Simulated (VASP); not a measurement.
Write the native input for VASP 6.6.1 that does the following.

- Task: single point
- Functional: LDA
- Potentials or basis: VASP PAW LDA potentials, release 64 (Sn_d, Se)
- Cutoff: 500 eV
- k mesh: 6 × 6 × 6
- Occupations: gaussian, width 0.01 eV
- Spin: no spin polarisation
- Dipole correction: no
- Further INCAR settings: ALGO = Normal; EDIFF = 1e-06; NBANDS = 20

The structure of SnSe2 lies in POSCAR:

```
SnSe2
1.0
    1.9122916090      1.1040620752      6.3350940106
   -1.9122916090      1.1040620752      6.3350940106
    0.0000000000     -2.2081241505      6.3350940106
Sn Se
1 2
Direct
    0.0000000000      0.0000000000      0.0000000000
    0.2505568934      0.2505568934      0.2505568934
    0.7494431066      0.7494431066      0.7494431066
```

These files were run (other wordings do the same):

INCAR

```
PREC = Accurate ; ENCUT = 500
EDIFF = 1E-6 ; ISMEAR = 0
SIGMA = 0.01 ; LREAL = F
LASPH = T ; NELM = 120
ALGO = Normal ; ISIF = 2
LWAVE = F ; LCHARG = F
GGA = CA ; NBANDS = 20
GGA_COMPAT = F
```

KPOINTS

```
Automatic mesh
0
Gamma
  6 6 6
```

Potentials or basis: VASP PAW LDA potentials, release 64 (Sn_d, Se).

Command:

```bash
$ cat potpaw_LDA.64/Sn_d/POTCAR potpaw_LDA.64/Se/POTCAR > POTCAR
$ mpirun -np 1 vasp_std > vasp.out
```

It gave:

```yaml
Pressure: -1.3 GPa
Largest_force: 0.050 eV/Å
Band_gap_on_the_k_mesh: 0.15 eV (least direct gap 0.39 eV)
```

Caveat: semilocal functionals underestimate gaps, and a narrow one can read as zero; spin-orbit coupling is left out, which moves the levels of the heavy elements.

Run time: 2.2 min on 1 thread of Intel Xeon 8481C, with other jobs on the host, peak memory 0.29 GiB.
